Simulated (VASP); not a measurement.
# BaCu in VASP: single point with PBE+D3(BJ)

Aim: the single point of BaCu with PBE+D3(BJ).

All numbers are computed with VASP 6.6.1; they aren't measurements. Logs are shortened: lines on timing, memory, paths and dates and some standing lists are left out, and cuts for length are marked.

## Step 1: The cell of the first run

The cell holds a slab with vacuum, 4 atoms: a = 4.356 Å, b = 4.356 Å, c = 24.257 Å, α = 90.00°, β = 90.00°, γ = 120.00°.

## Step 2: Single point, PBE+D3(BJ)

INCAR

```
ALGO = Normal
DIPOL = 0.5 0.5 0.500
EDIFF = 1E-6
ENCUT = 610
GGA = PE
GGA_COMPAT = False
IDIPOL = 3
ISIF = 2
ISMEAR = 0
IVDW = 12
LASPH = True
LCHARG = False
LDIPOL = True
LREAL = False
LWAVE = False
NBANDS = 37
NELM = 120
NELMDL = -8
PREC = Accurate
SIGMA = 0.05
```

KPOINTS

```
k-points
0
Gamma
  9 9 1
```

POSCAR

```
BaCu
1.0
    4.3564897878     -0.0000000028      0.0000000000
   -2.1782448914      3.7728308290      0.0000000000
    0.0000000000      0.0000000000     24.2566193895
Ba Cu
2 2
Direct
    0.6666666667      0.3333333333      0.4131195935
    0.6666666667      0.3333333333      0.5868804051
    0.3333333333      0.6666666667      0.5000000007
    0.0000000000      0.0000000000      0.5000000007
```

Potentials or basis: VASP PAW PBE potentials, release 64 (Ba_sv, Cu_sv_GW).

Run with:

```
$ cat potpaw_PBE.64/Ba_sv/POTCAR potpaw_PBE.64/Cu_sv_GW/POTCAR > POTCAR
$ mpirun -np 1 vasp_std > vasp.out
```

OUTCAR:

```text
EDIFF = 1E-6
   ENCUT = 610
   GGA = PE
   ISIF = 2
   ISMEAR = 0
   IVDW = 12
   LASPH = True
   LREAL = False
   NELM = 120
   NELMDL = -8
   PREC = Accurate
 IVDW          = 12

 ion  position               nearest neighbor table
   1  0.667  0.333  0.413-   4 3.28   3 3.28   3 3.28   4 3.28   4 3.28   3 3.28   2 4.21
   2  0.667  0.333  0.587-   4 3.28   3 3.28   3 3.28   4 3.28   4 3.28   3 3.28   1 4.21
   3  0.333  0.667  0.500-   4 2.52   4 2.52   4 2.52   2 3.28   2 3.28   2 3.28   1 3.28   1 3.28
                             1 3.28
   4  0.000  0.000  0.500-   3 2.52   3 2.52   3 2.52   2 3.28   2 3.28   2 3.28   1 3.28   1 3.28
                             1 3.28

  LATTYP: Found a hexagonal cell.
 ALAT       =     4.3564897878
 C/A-ratio  =     5.5679275222

  Lattice vectors:

 A1 = (   4.3564897878,  -0.0000000028,   0.0000000000)
 A2 = (  -2.1782448914,   3.7728308290,   0.0000000000)
 A3 = (   0.0000000000,   0.0000000000,  24.2566193895)

Analysis of symmetry for initial positions (statically):
=====================================================================
 Subroutine PRICEL returns:
 Original cell was already a primitive cell.

 Routine SETGRP: Setting up the symmetry group for a
 hexagonal supercell.

 Subroutine GETGRP returns: Found 24 space group operations
 (whereof 12 operations were pure point group operations)
 out of a pool of 24 trial point group operations.

The static configuration has the point symmetry D_3h.
 The point group associated with its full space group is D_6h.

Analysis of symmetry for dynamics (positions and initial velocities):
=====================================================================
 Subroutine PRICEL returns:
 Original cell was already a primitive cell.

 Routine SETGRP: Setting up the symmetry group for a
 hexagonal supercell.

 Subroutine GETGRP returns: Found 24 space group operations
 (whereof 12 operations were pure point group operations)
 out of a pool of 24 trial point group operations.

The dynamic configuration has the point symmetry D_3h.
 The point group associated with its full space group is D_6h.

 Subroutine INISYM returns: Found 24 space group operations
 (whereof 12 operations are pure point group operations),
 and found     1 'primitive' translations

----------------------------------------------------------------------------------------

                                     Primitive cell

  volume of cell :     398.6890

  direct lattice vectors                    reciprocal lattice vectors
     4.356489788 -0.000000003  0.000000000     0.229542602  0.132526483  0.000000000
    -2.178244891  3.772830829  0.000000000     0.000000000  0.265052966  0.000000000
     0.000000000  0.000000000 24.256619389     0.000000000  0.000000000  0.041225860

  length of vectors
     4.356489788  4.356489788 24.256619389     0.265052966  0.265052966  0.041225860

  position of ions in fractional coordinates (direct lattice)
     0.666666667  0.333333333  0.413119593
     0.666666667  0.333333333  0.586880405
     0.333333333  0.666666667  0.500000001
     0.000000000  0.000000000  0.500000001

  ion indices of the primitive-cell ions
   primitive index   ion index
                 1           1
                 2           2
                 3           3
                 4           4

----------------------------------------------------------------------------------------

 KPOINTS: k-points

Automatic generation of k-mesh.
 Grid dimensions read from file:
 generate k-points for:    9    9    1

 Generating k-lattice:

  Cartesian coordinates                     Fractional coordinates (reciprocal lattice)
     0.025504734  0.014725165  0.000000000     0.111111111 -0.000000000  0.000000000
     0.000000000  0.029450330  0.000000000    -0.000000000  0.111111111  0.000000000
     0.000000000  0.000000000  0.041225860     0.000000000  0.000000000  1.000000000

  Length of vectors
     0.029450330  0.029450330  0.041225860

  Shift w.r.t. Gamma in fractional coordinates (k-lattice)
     0.000000000  0.000000000  0.000000000

 Subroutine IBZKPT returns following result:
 ===========================================

 Found     12 irreducible k-points:

 Following reciprocal coordinates:
            Coordinates               Weight
  0.000000  0.000000  0.000000      1.000000
  0.111111 -0.000000  0.000000      6.000000
  0.222222 -0.000000  0.000000      6.000000
  0.333333  0.000000  0.000000      6.000000
  0.444444 -0.000000  0.000000      6.000000
  0.111111  0.111111  0.000000      6.000000
  0.222222  0.111111  0.000000     12.000000
  0.333333  0.111111  0.000000     12.000000
  0.444444  0.111111  0.000000      6.000000
  0.222222  0.222222  0.000000      6.000000
  0.333333  0.222222  0.000000     12.000000
  0.333333  0.333333  0.000000      2.000000
   k-points           NKPTS =     12   k-points in BZ     NKDIM =     12   number of bands    NBANDS=     37
   number of dos      NEDOS =    301   number of ions     NIONS =      4
   total plane-waves  NPLWV = 254016
   dimension x,y,z NGX =    36 NGY =   36 NGZ =  196
   dimension x,y,z NGXF=    72 NGYF=   72 NGZF=  392
   ions per type =               2   2
   NGX,Y,Z   is equivalent  to a cutoff of  13.74, 13.74, 13.43 a.u.
   NGXF,Y,Z  is equivalent  to a cutoff of  27.48, 27.48, 26.87 a.u.
 SYSTEM =  unknown system
   PREC   = accura    normal or accurate (medium, high low for compatibility)
   ISTART =      0    job   : 0-new  1-cont  2-samecut
   ICHARG =      2    charge: 1-file 2-atom 10-const
   ISPIN  =      1    spin polarized calculation?
   LNONCOLLINEAR =      F non collinear calculations
   LSORBIT =      F    spin-orbit coupling
   LASPH  =      T    aspherical Exc in radial PAW
   ENCUT  =  610.0 eV  44.83 Ry    6.70 a.u.   8.77  8.77 48.85*2*pi/ulx,y,z
   NELM   =    120;   NELMIN=  2; NELMDL= -8     # of ELM steps
   EDIFF  = 0.1E-05   stopping-criterion for ELM
   LREAL  =      F    real-space projection
   EDIFFG = 0.1E-04   stopping-criterion for IOM
   NSW    =      0    number of steps for IOM
   IBRION =     -1    ionic relax: 0-MD 1-quasi-New 2-CG
   NFREE  =      0    steps in history (QN), initial steepest desc. (CG)
   ISIF   =      2    stress and relaxation
   ISYM   =      2    0-nonsym 1-usesym 2-fastsym
   POTIM  = 0.5000    time-step for ionic-motion
   TEBEG  =    0.0;   TEEND  =   0.0 temperature during run
   PSTRESS=    0.0 pullay stress
   NELECT =      58.0000    total number of electrons
   NUPDOWN=      -1.0000    fix difference up-down
   EMIN   =  10.00;   EMAX   =-10.00  energy-range for DOS
   EFERMI =   0.00;   METHOD = LEGACY
   ISMEAR =     0;   SIGMA  =   0.05  broadening in eV -4-tet -1-fermi 0-gaus
   EFERMI_NEDOS =   21; number of points for ismear=-14 and -15
   IALGO  =     38    algorithm
   IMIX   =      4    mixing-type and parameters
     AMIX     =   0.40;   BMIX     =  1.00
     AMIX_MAG =   1.60;   BMIX_MAG =  1.00
  volume/ion in A,a.u.               =      99.67       672.62
  Fermi-wavevector in a.u.,A,eV,Ry     =   0.861006  1.627065 10.086420  0.741331
  Thomas-Fermi vector in A             =   1.978595
   LORBIT       =      0    0 simple, 1 ext, 2 COOP (PROOUT), +10 PAW based schemes
   GGA     = PE    functional components
   LHFCALC =     F    Hartree Fock is set to
   AEXX    =    0.0000 exact exchange contribution
   IVDW    =    12    specifies the selected vdW correction
   LEPSILON=     F    determine dielectric tensor
   LRPA    =     F    only Hartree local field effects (RPA)
 non-spin polarized calculation
 Gauss-broadening in eV      SIGMA  =   0.05
  energy-cutoff  :      610.00
  volume of cell :      398.69
 maximum number of plane-waves:     13666
 NGX is ok and might be reduce to    36
   NGX = 17   NGY = 17   NGZ = 97

 number of electron      58.0000013 magnetization

 dipolmoment           0.000000      0.000000      0.000000 electrons x Angstroem

 Free energy of the ion-electron system (eV)
  ---------------------------------------------------
  ext. energy  EPLUGINS =         0.00000000
  ---------------------------------------------------
  free energy    TOTEN  =       -11.16031789 eV

  energy without entropy =      -11.15986022  energy(sigma->0) =      -11.16008906

 E-fermi :  -0.6193     XC(G=0):  -3.6309

 val. band max:       -0.7039617713   @ k =   0.4444   0.1111   0.0000
 cond. band min:      -0.5338411070   @ k =   0.2222   0.1111   0.0000
 fundamental gap:      0.1701206643
 Fermi energy:        -0.6193340172

 k-point     1 :       0.0000    0.0000    0.0000
  band No.  band energies     occupation
      1    -113.1623      2.00000
      2    -113.1540      2.00000
      3     -70.5822      2.00000
      4     -70.5736      2.00000
      5     -70.5655      2.00000
      6     -70.5655      2.00000
[... 29 lines left out ...]
     36       1.8419      0.00000
     37       2.6024      0.00000

 k-point     2 :       0.1111   -0.0000    0.0000
  band No.  band energies     occupation
      1    -113.1621      2.00000
      2    -113.1542      2.00000
      3     -70.5821      2.00000
      4     -70.5738      2.00000
      5     -70.5659      2.00000
      6     -70.5644      2.00000
[... 29 lines left out ...]
     36       2.0271      0.00000
     37       2.2683      0.00000

 k-point     3 :       0.2222   -0.0000    0.0000
  band No.  band energies     occupation
      1    -113.1615      2.00000
      2    -113.1549      2.00000
      3     -70.5814      2.00000
      4     -70.5745      2.00000
      5     -70.5668      2.00000
      6     -70.5614      2.00000
[... 29 lines left out ...]
     36       1.8840      0.00000
     37       2.4103      0.00000

 k-point     4 :       0.3333    0.0000    0.0000
  band No.  band energies     occupation
      1    -113.1605      2.00000
      2    -113.1558      2.00000
      3     -70.5805      2.00000
      4     -70.5754      2.00000
      5     -70.5678      2.00000
      6     -70.5573      2.00000
[... 29 lines left out ...]
     36       1.8362      0.00000
     37       3.0088      0.00000

 k-point     5 :       0.4444   -0.0000    0.0000
  band No.  band energies     occupation
      1    -113.1598      2.00000
      2    -113.1567      2.00000
      3     -70.5796      2.00000
      4     -70.5763      2.00000
      5     -70.5684      2.00000
      6     -70.5539      2.00000
[... 29 lines left out ...]
     36       1.9028      0.00000
     37       3.0382      0.00000

 k-point     6 :       0.1111    0.1111    0.0000
  band No.  band energies     occupation
      1    -113.1617      2.00000
      2    -113.1547      2.00000
      3     -70.5817      2.00000
      4     -70.5742      2.00000
      5     -70.5666      2.00000
      6     -70.5623      2.00000
[... 29 lines left out ...]
     36       1.9631      0.00000
     37       2.3846      0.00000

 k-point     7 :       0.2222    0.1111    0.0000
  band No.  band energies     occupation
      1    -113.1609      2.00000
      2    -113.1555      2.00000
      3     -70.5808      2.00000
      4     -70.5751      2.00000
      5     -70.5676      2.00000
      6     -70.5585      2.00000
[... 29 lines left out ...]
     36       1.8713      0.00000
     37       2.5396      0.00000

 k-point     8 :       0.3333    0.1111    0.0000
  band No.  band energies     occupation
      1    -113.1600      2.00000
      2    -113.1564      2.00000
      3     -70.5798      2.00000
      4     -70.5761      2.00000
      5     -70.5686      2.00000
      6     -70.5540      2.00000
[... 29 lines left out ...]
     36       1.9160      0.00000
     37       2.6840      0.00000

 k-point     9 :       0.4444    0.1111    0.0000
  band No.  band energies     occupation
      1    -113.1595      2.00000
      2    -113.1570      2.00000
      3     -70.5793      2.00000
      4     -70.5766      2.00000
      5     -70.5690      2.00000
      6     -70.5517      2.00000
[... 29 lines left out ...]
     36       2.0137      0.00000
     37       2.6596      0.00000

 k-point    10 :       0.2222    0.2222    0.0000
  band No.  band energies     occupation
      1    -113.1600      2.00000
      2    -113.1563      2.00000
      3     -70.5799      2.00000
      4     -70.5760      2.00000
      5     -70.5688      2.00000
      6     -70.5537      2.00000
[... 29 lines left out ...]
     36       2.0774      0.00000
     37       2.2308      0.00000

 k-point    11 :       0.3333    0.2222    0.0000
  band No.  band energies     occupation
      1    -113.1591      2.00000
      2    -113.1572      2.00000
      3     -70.5789      2.00000
      4     -70.5769      2.00000
      5     -70.5696      2.00000
      6     -70.5487      2.00000
[... 29 lines left out ...]
     36       2.2898      0.00000
     37       2.3219      0.00000

 k-point    12 :       0.3333    0.3333    0.0000
  band No.  band energies     occupation
      1    -113.1582      2.00000
      2    -113.1582      2.00000
      3     -70.5780      2.00000
      4     -70.5780      2.00000
      5     -70.5701      2.00000
      6     -70.5425      2.00000
[... 29 lines left out ...]
     36       2.3540      0.00000
     37       2.7043      0.00000

------------------------ aborting loop because EDIFF is reached ----------------------------------------

 vacuum level on the upper side and lower side of the slab       (xc-potential included)        -0.170        -0.170

 Edisp (eV)   -0.93460

 E8    (eV) :    -0.4987

  FORCE on cell =-STRESS in cart. coord.  units (eV):
  Direction    XX          YY          ZZ          XY          YZ          ZX
  --------------------------------------------------------------------------------------
  -------------------------------------------------------------------------------------
  Total      -0.33259    -0.33259    -0.16896    -0.00000     0.00000     0.00000
  in kB      -1.33653    -1.33653    -0.67899    -0.00000     0.00000     0.00000
  external pressure =       -1.12 kB  Pullay stress =        0.00 kB

 VOLUME and BASIS-vectors are now :
 -----------------------------------------------------------------------------
  energy-cutoff  :      610.00
  volume of cell :      398.69
      direct lattice vectors                 reciprocal lattice vectors
     4.356489788 -0.000000003  0.000000000     0.229542602  0.132526483  0.000000000
    -2.178244891  3.772830829  0.000000000     0.000000000  0.265052966  0.000000000
     0.000000000  0.000000000 24.256619389     0.000000000  0.000000000  0.041225860

 POSITION                                       TOTAL-FORCE (eV/Angst)
 -----------------------------------------------------------------------------------
      2.17824      1.25761     10.02088        -0.000000      0.000000     -0.096446
      2.17824      1.25761     14.23573        -0.000000      0.000000      0.096446
      0.00000      2.51522     12.12831         0.000000      0.000000      0.000000
      0.00000      0.00000     12.12831        -0.000000     -0.000000      0.000000
 -----------------------------------------------------------------------------------
    total drift:                                0.000003     -0.000002     -0.000236

  FREE ENERGIE OF THE ION-ELECTRON SYSTEM (eV)
  ---------------------------------------------------
  free  energy   TOTEN  =       -12.0949214033 eV

  energy  without entropy=      -12.0944637381  energy(sigma->0) =      -12.09469257

 vacuum level on the upper side and lower side of the slab         1.808         1.808
```

Run time: 10 min. Hardware: 1 thread of Intel Xeon Platinum 8259CL at 2.50GHz (Skylake/Cascade Lake), shared host; peak memory 0.69 GiB.

What came out:

| Quantity | Value |
| --- | --- |
| Free energy | -12.0949 eV |
| Largest force | 0.096 eV/Å |
| Dispersion energy per atom | -0.234 eV |

Forces on the atoms (eV/Å):
```
Ba   0.000  0.000 -0.096
Ba   0.000  0.000  0.096
Cu   0.000  0.000  0.000
Cu   0.000  0.000  0.000
```

Caveat: spin-orbit coupling is left out, which moves the levels of the heavy elements.
